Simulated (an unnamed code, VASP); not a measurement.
## One calculation of Te, two programs

```
Te
1.0
     0.00000    3.39006    3.39006
     3.39006    0.00000    3.39006
     3.39006    3.39006    0.00000
Te
2
Cartesian
  -0.8475 -0.8475 -0.8475
  0.8475 0.8475 0.8475
```

Change from the starting cell: volume scaled by 0.84, LAPW.

Alike in both runs: task single point; functional PBE; k mesh 10 × 10 × 10; occupations fermi-dirac, width 0.1 eV; no spin polarisation.

```csv
,VASP,unnamed code
version,VASP 6.6.1,unnamed code
potentials or method,"VASP PAW PBE potentials, release 64 (Te), cutoff 520 eV","all-electron LAPW, scalar-relativistic"
```

|  | VASP | unnamed code | unnamed code less VASP |
| --- | --- | --- | --- |
| pressure (GPa) | 6.8 | 6.8 | 0.00 |

The unnamed code ran all-electron here, and VASP with PAW potentials.

Neither program's run includes spin-orbit coupling.

Cost of the runs:

|  | VASP | unnamed code |
| --- | --- | --- |
| wall time | not given | 7.4 s |
| run on | 1 core | 1 thread |
| processor | Intel Xeon Platinum 8259CL (Skylake/Cascade Lake) | Intel Xeon 6975P-C (Granite Rapids) |
| launch command | `mpirun -np 1 vasp_std > vasp.out` | `dft run input.yaml --threads 1 --pin off --max-ram 2048MiB --backend cpu --events-out ev --progress --plain --runs-dir out` |

Each run was timed once on a host shared with other jobs, which can slow it. A time includes anything else that the run computed. The unnamed code was a development build. These times show the scale of the cost.
